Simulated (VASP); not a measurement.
Here is a VASP 6.6.1 calculation.

The input INCAR:

```
PREC     = Accurate       # precision mode
ENCUT    = 600            # plane-wave cutoff, eV
EDIFF    = 1E-6           # SCF threshold, eV
ISMEAR   = 0              # smearing method
SIGMA    = 0.1            # smearing width, eV
LREAL    = F              # projectors in reciprocal space
LASPH    = T              # aspherical terms in the spheres
NELM     = 120            # most SCF steps
ALGO     = Normal         # electronic algorithm
ISIF     = 2              # what is computed and relaxed
LWAVE    = F              # write WAVECAR
LCHARG   = T              # write CHGCAR
GGA      = PS             # functional
LELF     = T              # ELF
LVHAR    = T            
NBANDS   = 32             # bands
GGA_COMPAT= F
```

The input KPOINTS:

```
Automatic mesh
0
Gamma
  6 6 6
```

Contents of POSCAR:

```
NiGe
1.0
    1.4673788260     -4.6034744690      0.0000000000
    1.4673788260      4.6034744690      0.0000000000
    0.0000000000      0.0000000000      3.8001433276
Ni Ge
2 2
Direct
    0.9136212307      0.0863787693      0.7500000000
    0.0863787693      0.9136212307      0.2500000000
    0.6450192870      0.3549807130      0.7500000000
    0.3549807130      0.6450192870      0.2500000000
```

Potentials or basis: VASP PAW PBE potentials, release 64 (Ni, Ge_d).

Run with:

```bash
$ cat potpaw_PBE.64/Ni/POTCAR potpaw_PBE.64/Ge_d/POTCAR > POTCAR
$ mpirun -np 1 vasp_std > vasp.out
```

(1) What does it give for the largest force?

(2) Estimate the band gap on the k mesh.

(3) Predict the pressure.

## Answers

(1) 0.046 eV/Å.

(2) zero (bands 24 and 25 overlap by 1.69 eV).

(3) 0.0 GPa.

Caveat: the k points lie up to 0.37 Å⁻¹ apart, too coarse for converged energies and pressures of a metal; the PAW data sets were made with another functional, which shifts forces and pressure a little.

Cost: the PBEsol single point behind this (4 atoms in its input) took 2.9 min on one MPI rank of virtual AMD Turin. The host was shared, so the time is rough.
